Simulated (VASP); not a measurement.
# MgSe (Fm-3m) in VASP: further runs

Aim: see how the results for MgSe move with the level of theory and the settings. Levels: PBE, PBEsol+D4, RPBE+D3(BJ), PBEsol+D3(BJ). Tasks: single point.

Everything below comes from runs of VASP 6.6.1. Logs are shortened: lines on timing, memory, paths and dates and some standing lists are left out, and cuts for length are marked.

## (1) The cell of the first run

The structure is cubic, space group Fm-3m (No. 225). The conventional cell has a = 5.451 Å, b = 5.451 Å, c = 5.451 Å, α = 90.00°, β = 90.00°, γ = 90.00°. Se (site symmetry m-3m) has 6 Mg at 2.73 Å within 3.6 Å. Within 3.6 Å of Mg (site symmetry m-3m) lie 6 Se at 2.73 Å.

## (2) Single point, PBE

File INCAR:

```
ALGO = Normal
EDIFF = 1E-6
ENCUT = 600
GGA = PE
GGA_COMPAT = False
ISIF = 2
ISMEAR = -1
LASPH = True
LCHARG = False
LREAL = False
LWAVE = False
NBANDS = 11
NELM = 120
PREC = Accurate
SIGMA = 0.03
```

File KPOINTS:

```
k-points
0
Gamma
  5 5 5
```

File POSCAR:

```
MgSe
1.0
    0.0000000000      2.7255000000      2.7255000000
    2.7255000000      0.0000000000      2.7255000000
    2.7255000000      2.7255000000      0.0000000000
Se Mg
1 1
Direct
    0.5000000000      0.5000000000      0.5000000000
    0.0000000000      0.0000000000      0.0000000000
```

Potentials or basis: VASP PAW PBE potentials, release 64 (Se, Mg).

Run with:

```
cat potpaw_PBE.64/Se/POTCAR potpaw_PBE.64/Mg/POTCAR > POTCAR
mpirun -np 1 vasp_std > vasp.out
```

OUTCAR:

```text
EDIFF = 1E-6
   ENCUT = 600
   GGA = PE
   ISIF = 2
   ISMEAR = -1
   LASPH = True
   LREAL = False
   NELM = 120
   PREC = Accurate

 ion  position               nearest neighbor table
   1  0.500  0.500  0.500-   2 2.73   2 2.73   2 2.73   2 2.73   2 2.73   2 2.73
   2  0.000  0.000  0.000-   1 2.73   1 2.73   1 2.73   1 2.73   1 2.73   1 2.73

  LATTYP: Found a face centered cubic cell.
 ALAT       =     5.4510000000

  Lattice vectors:

 A1 = (   0.0000000000,   2.7255000000,   2.7255000000)
 A2 = (   2.7255000000,   0.0000000000,   2.7255000000)
 A3 = (   2.7255000000,   2.7255000000,   0.0000000000)

Analysis of symmetry for initial positions (statically):
[... 33 lines left out ...]
                                     Primitive cell

  volume of cell :      40.4919

  direct lattice vectors                    reciprocal lattice vectors
     0.000000000  2.725500000  2.725500000    -0.183452578  0.183452578  0.183452578
     2.725500000  0.000000000  2.725500000     0.183452578 -0.183452578  0.183452578
     2.725500000  2.725500000  0.000000000     0.183452578  0.183452578 -0.183452578

  length of vectors
     3.854439064  3.854439064  3.854439064     0.317749185  0.317749185  0.317749185

  position of ions in fractional coordinates (direct lattice)
     0.500000000  0.500000000  0.500000000
     0.000000000  0.000000000  0.000000000

  ion indices of the primitive-cell ions
   primitive index   ion index
                 1           1
                 2           2

----------------------------------------------------------------------------------------

 KPOINTS: k-points

Automatic generation of k-mesh.
 Grid dimensions read from file:
 generate k-points for:    5    5    5

 Generating k-lattice:

  Cartesian coordinates                     Fractional coordinates (reciprocal lattice)
    -0.036690516  0.036690516  0.036690516     0.200000000  0.000000000  0.000000000
     0.036690516 -0.036690516  0.036690516     0.000000000  0.200000000  0.000000000
     0.036690516  0.036690516 -0.036690516     0.000000000  0.000000000  0.200000000

  Length of vectors
     0.063549837  0.063549837  0.063549837

  Shift w.r.t. Gamma in fractional coordinates (k-lattice)
     0.000000000  0.000000000  0.000000000

 Subroutine IBZKPT returns following result:
 ===========================================

 Found     10 irreducible k-points:

 Following reciprocal coordinates:
            Coordinates               Weight
  0.000000  0.000000  0.000000      1.000000
  0.200000  0.000000  0.000000      8.000000
  0.400000  0.000000  0.000000      8.000000
  0.200000  0.200000  0.000000      6.000000
  0.400000  0.200000  0.000000     24.000000
 -0.400000  0.200000  0.000000     24.000000
 -0.200000  0.200000  0.000000     12.000000
  0.400000  0.400000  0.000000      6.000000
 -0.400000  0.400000  0.000000     12.000000
 -0.400000  0.400000  0.200000     24.000000
   k-points           NKPTS =     10   k-points in BZ     NKDIM =     10   number of bands    NBANDS=     11
   number of dos      NEDOS =    301   number of ions     NIONS =      2
   total plane-waves  NPLWV =  32768
   dimension x,y,z NGX =    32 NGY =   32 NGZ =   32
   dimension x,y,z NGXF=    64 NGYF=   64 NGZF=   64
   ions per type =               1   1
   NGX,Y,Z   is equivalent  to a cutoff of  13.80, 13.80, 13.80 a.u.
   NGXF,Y,Z  is equivalent  to a cutoff of  27.60, 27.60, 27.60 a.u.
 SYSTEM =  unknown system
   PREC   = accura    normal or accurate (medium, high low for compatibility)
   ISTART =      0    job   : 0-new  1-cont  2-samecut
   ICHARG =      2    charge: 1-file 2-atom 10-const
   ISPIN  =      1    spin polarized calculation?
   LNONCOLLINEAR =      F non collinear calculations
   LSORBIT =      F    spin-orbit coupling
   LASPH  =      T    aspherical Exc in radial PAW
   ENCUT  =  600.0 eV  44.10 Ry    6.64 a.u.   7.70  7.70  7.70*2*pi/ulx,y,z
   NELM   =    120;   NELMIN=  2; NELMDL= -5     # of ELM steps
   EDIFF  = 0.1E-05   stopping-criterion for ELM
   LREAL  =      F    real-space projection
   EDIFFG = 0.1E-04   stopping-criterion for IOM
   NSW    =      0    number of steps for IOM
   IBRION =     -1    ionic relax: 0-MD 1-quasi-New 2-CG
   NFREE  =      0    steps in history (QN), initial steepest desc. (CG)
   ISIF   =      2    stress and relaxation
   ISYM   =      2    0-nonsym 1-usesym 2-fastsym
   POTIM  = 0.5000    time-step for ionic-motion
   TEBEG  =    0.0;   TEEND  =   0.0 temperature during run
   PSTRESS=    0.0 pullay stress
   NELECT =       8.0000    total number of electrons
   NUPDOWN=      -1.0000    fix difference up-down
   EMIN   =  10.00;   EMAX   =-10.00  energy-range for DOS
   EFERMI =   0.00;   METHOD = LEGACY
   ISMEAR =    -1;   SIGMA  =   0.03  broadening in eV -4-tet -1-fermi 0-gaus
   EFERMI_NEDOS =   21; number of points for ismear=-14 and -15
   IALGO  =     38    algorithm
   IMIX   =      4    mixing-type and parameters
     AMIX     =   0.40;   BMIX     =  1.00
     AMIX_MAG =   1.60;   BMIX_MAG =  1.00
  volume/ion in A,a.u.               =      20.25       136.63
  Fermi-wavevector in a.u.,A,eV,Ry     =   0.953488  1.801831 12.369596  0.909140
  Thomas-Fermi vector in A             =   2.082148
   LORBIT       =      0    0 simple, 1 ext, 2 COOP (PROOUT), +10 PAW based schemes
   GGA     = PE    functional components
   LHFCALC =     F    Hartree Fock is set to
   AEXX    =    0.0000 exact exchange contribution
   IVDW    =     0    specifies the selected vdW correction
   LEPSILON=     F    determine dielectric tensor
   LRPA    =     F    only Hartree local field effects (RPA)
 non-spin polarized calculation
  energy-cutoff  :      600.00
  volume of cell :       40.49
 maximum number of plane-waves:      1363
   NGX = 15   NGY = 15   NGZ = 15

 number of electron       8.0000000 magnetization

 Free energy of the ion-electron system (eV)
  ---------------------------------------------------
  ext. energy  EPLUGINS =         0.00000000
  ---------------------------------------------------
  free energy    TOTEN  =        -7.46534975 eV

  energy without entropy =       -7.46534975  energy(sigma->0) =       -7.46534975

 E-fermi :   3.8466     XC(G=0):  -9.4861

 val. band max:        3.2394637589   @ k =   0.0000   0.0000   0.0000
 cond. band min:       5.4415152575   @ k =   0.4000   0.4000   0.0000
 fundamental gap:      2.2020514986
 Fermi energy:         3.8466388851

 k-point     1 :       0.0000    0.0000    0.0000
  band No.  band energies     occupation
      1      -9.7039      2.00000
      2       3.2395      2.00000
      3       3.2395      2.00000
      4       3.2395      2.00000
      5       5.8320      0.00000
      6      10.6434      0.00000
      7      10.6434      0.00000
      8      10.6434      0.00000
      9      13.2017      0.00000
     10      13.2017      0.00000
     11      14.2116      0.00000

 k-point     2 :       0.2000    0.0000    0.0000
  band No.  band energies     occupation
      1      -9.3769      2.00000
      2       0.9200      2.00000
      3       3.0112      2.00000
      4       3.0112      2.00000
      5       7.2893      0.00000
      6      10.5418      0.00000
      7      10.6472      0.00000
      8      10.6472      0.00000
      9      12.3038      0.00000
     10      12.3038      0.00000
     11      13.5222      0.00000

 k-point     3 :       0.4000    0.0000    0.0000
  band No.  band energies     occupation
      1      -8.7177      2.00000
      2      -1.3648      2.00000
      3       2.7028      2.00000
      4       2.7028      2.00000
      5       7.1344      0.00000
      6       9.4925      0.00000
      7       9.4925      0.00000
      8      11.9280      0.00000
      9      13.8617      0.00000
     10      15.2102      0.00000
     11      15.2102      0.00000

 k-point     4 :       0.2000    0.2000    0.0000
  band No.  band energies     occupation
      1      -9.2718      2.00000
      2       1.0812      2.00000
      3       2.4750      2.00000
      4       2.4750      2.00000
      5       7.7961      0.00000
      6       8.8295      0.00000
      7      10.0639      0.00000
      8      12.1904      0.00000
      9      12.1904      0.00000
     10      13.8545      0.00000
     11      15.8206      0.00000

 k-point     5 :       0.4000    0.2000    0.0000
  band No.  band energies     occupation
      1      -8.7154      2.00000
      2      -0.6019      2.00000
      3       1.7180      2.00000
      4       2.1202      2.00000
      5       7.2401      0.00000
      6       9.1897      0.00000
      7      10.5222      0.00000
      8      11.3997      0.00000
      9      14.1887      0.00000
     10      16.1246      0.00000
     11      16.2904      0.00000

 k-point     6 :      -0.4000    0.2000    0.0000
  band No.  band energies     occupation
      1      -8.4469      2.00000
      2      -1.2367      2.00000
      3       1.0204      2.00000
      4       2.3347      2.00000
      5       7.5073      0.00000
      6       9.4442      0.00000
      7      10.3537      0.00000
      8      12.6038      0.00000
      9      14.3694      0.00000
     10      15.0612      0.00000
     11      15.6739      0.00000

 k-point     7 :      -0.2000    0.2000    0.0000
  band No.  band energies     occupation
      1      -8.9280      2.00000
      2      -0.1813      2.00000
      3       1.4935      2.00000
      4       2.8980      2.00000
      5       8.6128      0.00000
      6       9.5817      0.00000
      7      10.1967      0.00000
      8      10.2398      0.00000
      9      12.2008      0.00000
     10      15.7386      0.00000
     11      15.9639      0.00000

 k-point     8 :       0.4000    0.4000    0.0000
  band No.  band energies     occupation
      1      -8.4277      2.00000
      2      -0.7611      2.00000
      3       1.5784      2.00000
      4       1.5784      2.00000
      5       5.4415      0.00000
      6       7.3794      0.00000
      7      13.7485      0.00000
      8      14.7373      0.00000
      9      14.7373      0.00000
     10      15.4328      0.00000
     11      20.0103      0.00000

 k-point     9 :      -0.4000    0.4000    0.0000
  band No.  band energies     occupation
      1      -8.2492      2.00000
      2      -0.7162      2.00000
      3       0.2545      2.00000
      4       1.6785      2.00000
      5       5.9730      0.00000
      6       8.7669      0.00000
      7      12.7515      0.00000
      8      13.6137      0.00000
      9      14.0891      0.00000
     10      16.7660      0.00000
     11      19.1075      0.00000

 k-point    10 :      -0.4000    0.4000    0.2000
  band No.  band energies     occupation
      1      -8.3314      2.00000
      2      -0.6232      2.00000
      3       0.4373      2.00000
      4       1.3352      2.00000
      5       7.5762      0.00000
      6       9.8358      0.00000
      7       9.8933      0.00000
      8      12.6322      0.00000
      9      15.1958      0.00000
     10      15.5102      0.00000
     11      18.8365      0.00000

------------------------ aborting loop because EDIFF is reached ----------------------------------------

  FORCE on cell =-STRESS in cart. coord.  units (eV):
  Direction    XX          YY          ZZ          XY          YZ          ZX
  --------------------------------------------------------------------------------------
  -------------------------------------------------------------------------------------
  Total        0.5117692      0.5117692      0.5117692      0.0000000      0.0000000     -0.0000000
  in kB       20.2495864     20.2495864     20.2495864      0.0000000      0.0000000     -0.0000000
  external PRESSURE =      20.2495864 kB  Pullay stress =       0.0000000 kB

 VOLUME and BASIS-vectors are now :
 -----------------------------------------------------------------------------
  energy-cutoff  :      600.00
  volume of cell :       40.49
      direct lattice vectors                 reciprocal lattice vectors
     0.000000000  2.725500000  2.725500000    -0.183452578  0.183452578  0.183452578
     2.725500000  0.000000000  2.725500000     0.183452578 -0.183452578  0.183452578
     2.725500000  2.725500000  0.000000000     0.183452578  0.183452578 -0.183452578

 POSITION                                       TOTAL-FORCE (eV/Angst)
 -----------------------------------------------------------------------------------
      2.72550      2.72550      2.72550        -0.000000      0.000000      0.000000
      0.00000      0.00000      0.00000         0.000000     -0.000000      0.000000
 -----------------------------------------------------------------------------------
    total drift:                               -0.000000     -0.000000      0.000000

  FREE ENERGIE OF THE ION-ELECTRON SYSTEM (eV)
  ---------------------------------------------------
  free  energy   TOTEN  =        -7.4653497509 eV

  energy  without entropy=       -7.4653497508  energy(sigma->0) =       -7.46534975
```

Run time: 11 s. Hardware: 1 thread of AMD EPYC 7R13, shared host; peak memory 0.14 GiB.

What came out:

- Free energy: -7.4653 eV
- Pressure: 2.0 GPa
- Band gap on the k mesh: 2.20 eV, indirect (least direct gap 2.59 eV)

## (3) Single point, PBEsol+D4

This run uses another cell than the first one, of 18.63 Å³/atom, 0.920 times its volume.

File INCAR:

```
PREC     = Accurate       # precision mode
ENCUT    = 600            # plane-wave cutoff, eV
EDIFF    = 1E-6           # SCF threshold, eV
ISMEAR   = 1              # smearing method
SIGMA    = 0.15           # smearing width, eV
LREAL    = False          # projectors in reciprocal space
LASPH    = True           # aspherical terms in the spheres
NELM     = 120            # most SCF steps
ALGO     = Normal         # electronic algorithm
ISIF     = 2              # what is computed and relaxed
LWAVE    = False          # write WAVECAR
LCHARG   = True           # write CHGCAR
GGA      = PS             # functional
IVDW     = 13             # dispersion correction
LELF     = True           # ELF
LVHAR    = True         
NBANDS   = 11             # bands
GGA_COMPAT= False
```

File KPOINTS:

```
regular mesh
0
Gamma
  8 8 8
```

File POSCAR:

```
MgSe
1.0
    3.7487843653      0.0000000000      0.0000000000
    1.8743921827      3.2465424937      0.0000000000
    1.8743921827      1.0821808312      3.0608696169
Se Mg
1 1
Direct
    0.5000000000      0.5000000000      0.5000000000
    0.0000000000      0.0000000000      0.0000000000
```

Potentials or basis: VASP PAW PBE potentials, release 64 (Se, Mg).

Run with:

```
cat potpaw_PBE.64/Se/POTCAR potpaw_PBE.64/Mg/POTCAR > POTCAR
mpirun -np 1 vasp_std > vasp.out
```

It took 22 s on 1 thread of AMD EPYC 7R13, shared host; peak memory 0.14 GiB.

The run converged. Its results:

```yaml
Free_energy: -8.4219 eV
Pressure: 4.8 GPa
Band_gap_on_the_k_mesh: 1.89 eV, indirect (least direct gap 3.09 eV)
Dispersion_energy_per_atom: -0.187 eV
```

Levels at points of the mesh, in eV from the valence-band top:
```tsv
k point	band 1	band 2	band 3	band 4	band 5	band 6	band 7	band 8	band 9
(0.00, 0.00, 0.00)	-13.47	0.00	0.00	0.00	3.09	7.29	7.29	7.29	10.08
(0.50, 0.00, 0.00)	-12.13	-5.48	-0.70	-0.70	3.80	6.14	6.14	9.19	11.97
(0.50, 0.50, 0.00)	-11.73	-4.79	-2.02	-2.02	1.89	3.58	12.47	12.91	12.91
```

Caveat: the PAW data sets were made with another functional, which shifts forces and pressure a little. A k mesh can miss the band edges.

## (4) Single point, RPBE+D3(BJ)

This run uses another cell than the first one, of 16.85 Å³/atom, 0.832 times its volume.

File INCAR:

```
SYSTEM = MgSe
PREC = Accurate ; ENCUT = 600
EDIFF = 1E-6 ; ISMEAR = -1
SIGMA = 0.05 ; LREAL = .FALSE.
LASPH = .TRUE. ; NELM = 120
ALGO = Normal ; ISIF = 2
LWAVE = .FALSE. ; LCHARG = .FALSE.
GGA = RP ; IVDW = 12
NBANDS = 11 ; GGA_COMPAT = .FALSE.
```

File KPOINTS:

```
regular mesh
0
G
  8 8 8
  0 0 0
```

File POSCAR:

```
MgSe
1.0
    0.0000000000      2.5634919168      2.5634919168
    2.5634919168      0.0000000000      2.5634919168
    2.5634919168      2.5634919168      0.0000000000
Se Mg
1 1
Direct
    0.5000000000      0.5000000000      0.5000000000
    0.0000000000      0.0000000000      0.0000000000
```

Run with:

```
cat potpaw_PBE.64/Se/POTCAR potpaw_PBE.64/Mg/POTCAR > POTCAR
mpirun -np 1 vasp_std > vasp.out
```

Wall time 14 s (1 thread of Intel Xeon Platinum 8488C (Sapphire Rapids), shared host); peak memory 0.17 GiB.

The run converged. Its results:

| Property | Result |
| --- | --- |
| Free energy | -10.3768 eV |
| Pressure | -0.2 GPa |
| Band gap on the k mesh | 2.22 eV, indirect (least direct gap 4.16 eV) |
| Dispersion energy per atom | -1.976 eV |

Levels at points of the mesh, in eV from the valence-band top:
| k point | band 2 | band 3 | band 4 | band 5 | band 6 | band 7 |
| --- | --- | --- | --- | --- | --- | --- |
| (0.00, 0.00, 0.00) | 0.00 | 0.00 | 0.00 | 4.16 | 7.30 | 7.30 |
| (0.50, 0.00, 0.00) | -6.04 | -0.84 | -0.84 | 4.10 | 6.35 | 6.35 |
| (0.50, 0.50, 0.00) | -5.36 | -2.29 | -2.29 | 2.22 | 3.35 | 13.37 |

Caveat: the PAW data sets were made with another functional, which shifts forces and pressure a little.

## (5) Single point, PBEsol+D3(BJ)

This run uses another cell than the first one, of 19.43 Å³/atom, 0.960 times its volume.

File INCAR:

```
SYSTEM = MgSe
PREC     = Accurate       ! precision mode
ENCUT    = 600            ! plane-wave cutoff, eV
EDIFF    = 1E-6           ! SCF threshold, eV
ISMEAR   = -1             ! smearing method
SIGMA    = 0.05           ! smearing width, eV
LREAL    = .False.        ! projectors in reciprocal space
LASPH    = .True.         ! aspherical terms in the spheres
NELM     = 120            ! most SCF steps
ALGO     = Normal         ! electronic algorithm
ISIF     = 2              ! what is computed and relaxed
LWAVE    = .False.        ! write WAVECAR
LCHARG   = .False.        ! write CHGCAR
GGA      = PS             ! functional
IVDW     = 12             ! dispersion correction
NBANDS   = 11             ! bands
GGA_COMPAT= .False.
```

File KPOINTS:

```
Automatic mesh
0
Gamma
  8 8 8
  0 0 0
```

File POSCAR:

```
MgSe
1.0
    0.0000000000      2.6883549928      2.6883549928
    2.6883549928      0.0000000000      2.6883549928
    2.6883549928      2.6883549928      0.0000000000
Se Mg
1 1
Direct
    0.5000000000      0.5000000000      0.5000000000
    0.0000000000      0.0000000000      0.0000000000
```

Run with:

```
cat potpaw_PBE.64/Se/POTCAR potpaw_PBE.64/Mg/POTCAR > POTCAR
mpirun -np 1 vasp_std > vasp.out
```

Wall time 16 s (1 thread of Intel Xeon Platinum 8488C (Sapphire Rapids), shared host); peak memory 0.18 GiB.

Results (log left out):

| Item | Value |
| --- | --- |
| Free energy | -8.7785 eV |
| Pressure | -0.1 GPa |
| Band gap on the k mesh | 1.83 eV, indirect (least direct gap 2.78 eV) |
| Dispersion energy per atom | -0.343 eV |

Levels at points of the mesh, in eV from the valence-band top:
| k point | band 1 | band 2 | band 3 | band 4 | band 5 | band 6 | band 7 | band 8 |
| --- | --- | --- | --- | --- | --- | --- | --- | --- |
| (0.00, 0.00, 0.00) | -13.21 | 0.00 | 0.00 | 0.00 | 2.78 | 7.31 | 7.31 | 7.31 |
| (0.50, 0.00, 0.00) | -11.98 | -5.23 | -0.64 | -0.64 | 3.76 | 6.09 | 6.09 | 8.90 |
| (0.50, 0.50, 0.00) | -11.62 | -4.55 | -1.91 | -1.91 | 1.83 | 3.71 | 12.05 | 12.50 |

Caveat: the PAW data sets were made with another functional, which shifts forces and pressure a little. A k mesh can miss the band edges.

## (6) Summary

| level | cell | k mesh | smearing | gap on the mesh (eV) | pressure (GPa) |
| --- | --- | --- | --- | --- | --- |
| PBE | a = 3.854 Å, angles 60.0°, 2 atoms | 5 × 5 × 5 | fermi-dirac 0.03 eV | 2.20 | 2.0 |
| PBEsol+D4 | a = 3.749 Å, angles 60.0°, 2 atoms | 8 × 8 × 8 | methfessel-paxton 0.15 eV | 1.89 | 4.8 |
| RPBE+D3(BJ) | a = 3.625 Å, angles 60.0°, 2 atoms | 8 × 8 × 8 | fermi-dirac 0.05 eV | 2.22 | -0.2 |
| PBEsol+D3(BJ) | a = 3.802 Å, angles 60.0°, 2 atoms | 8 × 8 × 8 | fermi-dirac 0.05 eV | 1.83 | -0.1 |

Alike in all rows: task single point; potentials or basis VASP PAW PBE potentials, release 64 (Se, Mg); no spin polarisation; cutoff (eV) 600.

Caveats: the PAW data sets were made with another functional, which shifts forces and pressure a little (some runs).

Total energies depend on the potentials used, so only differences within one code and one set of settings carry meaning.
